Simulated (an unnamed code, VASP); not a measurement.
# Bi2Se3: VASP beside the unnamed code

```
CELL_PARAMETERS angstrom
2.05262 1.18508 9.33288
-2.05262 1.18508 9.33288
0.00000 -2.37016 9.33288
ATOMIC_POSITIONS crystal
Bi 0.40100 0.40100 0.40100
Bi 0.59900 0.59900 0.59900
Se 0.00000 0.00000 0.00000
Se 0.21050 0.21050 0.21050
Se 0.78950 0.78950 0.78950
```

Alike in both runs: task single point; functional PBE; k mesh 6 × 6 × 6; occupations gaussian, width 0.05 eV; non-collinear spin, spin-orbit coupling.

|  | VASP | unnamed code |
| --- | --- | --- |
| version | VASP 6.6.1 | unnamed code |
| potentials or method | VASP PAW PBE potentials, release 64 (Bi_d, Se) | plane waves, PAW |
| plane-wave cutoff (eV) | 520 | 420 |
| valence electrons in the cell | 48 | 78 |

|  | VASP | unnamed code | unnamed code less VASP |
| --- | --- | --- | --- |
| pressure (GPa) | 5.2 | 5.2 | 0.00 |
| traceless stress, the component that is largest in VASP (GPa) | 0.12 | 0.12 | -0.007 |
| rms of the force components (eV/Å) | 0.182 | 0.188 | +0.0062 |

Atom by atom the forces differ by 0.006 eV/Å (rms over components). VASP's potentials hold 48 valence electrons a cell and the unnamed code's 78, so a difference there can come from the potentials and not from the codes.

Time and hardware:

|  | VASP | unnamed code |
| --- | --- | --- |
| wall time | not given | 235 s |
| run on | 1 core | 8 threads |
| processor | AMD EPYC 9R45 (Zen 5) | Arm Neoverse V2 |
| launch command | `mpirun -np 1 vasp_ncl > vasp.out` | `dft run input.yaml --threads 8 --pin off --max-ram 15360MiB --backend cpu --events-out ev --progress --plain --runs-dir out` |

Each time is that of a single run on a host shared with other jobs, which can slow it. A time includes anything else that the run computed. The unnamed code was a development build. These times show the scale of the cost.
